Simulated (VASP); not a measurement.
Input of a VASP 6.6.1 run:

File INCAR:

```
PREC = Accurate ; ENCUT = 520
EDIFF = 1E-7 ; ISMEAR = 0
SIGMA = 0.02 ; LREAL = Auto
LASPH = T ; NELM = 60
ALGO = Normal ; ISIF = 2
LWAVE = F ; LCHARG = F
GGA = PE ; NBANDS = 52
NELECT = 74.0
```

KPOINTS

```
Automatic mesh
0
Gamma
  2 2 2
```

Contents of POSCAR:

```
CuSi16
1.0
    0.0000000000      5.4300000000      5.4300000000
    5.4300000000      0.0000000000      5.4300000000
    5.4300000000      5.4300000000      0.0000000000
Si Cu
16 1
Direct
    0.0075941989      0.0074387661     -0.0275129834
    0.1250098527      0.1245625230      0.1123658379
   -0.0143241252     -0.0146793738      0.4897342541
    0.1160291897      0.1153080110      0.6011196133
    0.0016512891      0.4970452118      0.0033251381
    0.1328011050      0.6237195212      0.1175867403
    0.0025292818      0.4832068140      0.5075930018
    0.1266875691      0.6115120626      0.6290763352
    0.4973524862      0.0013714549      0.0033211786
    0.6240761510      0.1326853591      0.1173214549
    0.4837245856      0.0020188766      0.5073603131
    0.6119399632      0.1261395948      0.6290416206
    0.5039318600      0.5039395948      0.0109351750
    0.6292551565      0.6288400552      0.1318179558
    0.4991701657      0.4988005525      0.5057773481
    0.6201775322      0.6194197053      0.6367930018
    0.8488015654      0.8484829650      0.3392352670
```

Potentials or basis: VASP PAW PBE potentials, release 64 (Si, Cu).

Launch:

```console
$ cat potpaw_PBE.64/Si/POTCAR potpaw_PBE.64/Cu/POTCAR > POTCAR
$ mpirun -np 1 vasp_std > vasp.out
```

Predict the largest force.

0.015 eV/Å.

Forces in eV/Å, atoms in the order of the input:
```
Si  -0.008 -0.005  0.007
Si   0.009  0.001 -0.008
Si   0.000  0.003  0.010
Si   0.007 -0.003 -0.006
Si  -0.007  0.004  0.004
Si  -0.003  0.001 -0.007
Si  -0.013  0.007 -0.002
Si   0.006 -0.004  0.002
Si  -0.006 -0.003  0.005
Si   0.007 -0.002 -0.005
Si   0.005 -0.004  0.002
Si   0.000 -0.002  0.000
Si  -0.008 -0.002  0.002
Si   0.004 -0.003 -0.003
Si  -0.002  0.008 -0.002
Si   0.003 -0.005 -0.009
Cu   0.006  0.010  0.008
```

Caveat: the k points lie up to 0.50 Å⁻¹ apart; the cell carries a net charge on a neutralising background, which shifts energy and pressure.

Time and hardware: the PBE single point behind this (17 atoms in its input) took 12 min (wall time) on one MPI rank of Intel Xeon 8259CL. The host was shared, so the time is rough.
